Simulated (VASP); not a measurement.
A run of VASP 6.6.1 is set up as follows.

Contents of INCAR:

```
SYSTEM = AlCuC4N4
  PREC = Accurate
  ENCUT = 820
  EDIFF = 1E-6
  ISMEAR = 0
  SIGMA = 0.1
  LREAL = .FALSE.
  LASPH = .TRUE.
  NELM = 200
  ALGO = Normal
  ISIF = 2
  LWAVE = .FALSE.
  LCHARG = .TRUE.
  ISPIN = 2
  MAGMOM = 0 1 0 0 0 0 0 0 0 0
  LORBIT = 11
  LMAXMIX = 4
  GGA = PE
  LELF = .TRUE.
  LVHAR = .TRUE.
  NBANDS = 44
  GGA_COMPAT = .FALSE.
```

KPOINTS

```
Automatic mesh
0
G
  4 4 4
  0 0 0
```

The input POSCAR:

```
AlCuC4N4
1.0
    5.8341244700      0.0000000000      0.0000000000
    0.0000000000      5.8341244700      0.0000000000
    0.0000000000      0.0000000000      5.8341244700
Al Cu C N
1 1 4 4
Direct
    0.0000000000      0.0000000000      0.0000000000
    0.5000000000      0.5000000000      0.5000000000
    0.1855517100      0.1855517100      0.1855517100
    0.1855517100      0.8144482900      0.8144482900
    0.8144482900      0.1855517100      0.8144482900
    0.8144482900      0.8144482900      0.1855517100
    0.3013359700      0.3013359700      0.3013359700
    0.3013359700      0.6986640300      0.6986640300
    0.6986640300      0.3013359700      0.6986640300
    0.6986640300      0.6986640300      0.3013359700
```

Potentials or basis: VASP PAW PBE potentials, release 64 (Al, Cu_sv_GW, C, N).

The run is started by

```console
$ cat potpaw_PBE.64/Al/POTCAR potpaw_PBE.64/Cu_sv_GW/POTCAR potpaw_PBE.64/C/POTCAR potpaw_PBE.64/N/POTCAR > POTCAR
$ mpirun -np 1 vasp_std > vasp.out
```

(1) Predict the band gap on the k mesh.

(2) Estimate the largest force.

(3) Predict the net moment.

(4) Estimate the pressure.

Answers

(1) 2.88 eV (least direct gap 2.98 eV).

(2) 2.046 eV/Å.

(3) 0.00 μB per cell.

(4) 1.8 GPa.

Caveat: forces of over 1 eV/Å act on the atoms, so gaps and moduli don't describe the material at rest.

The PBE single point behind this (10 atoms in its input) took 5 min on one MPI rank of AMD EPYC 9R45 (Zen 5). The host was shared, so the time is rough.
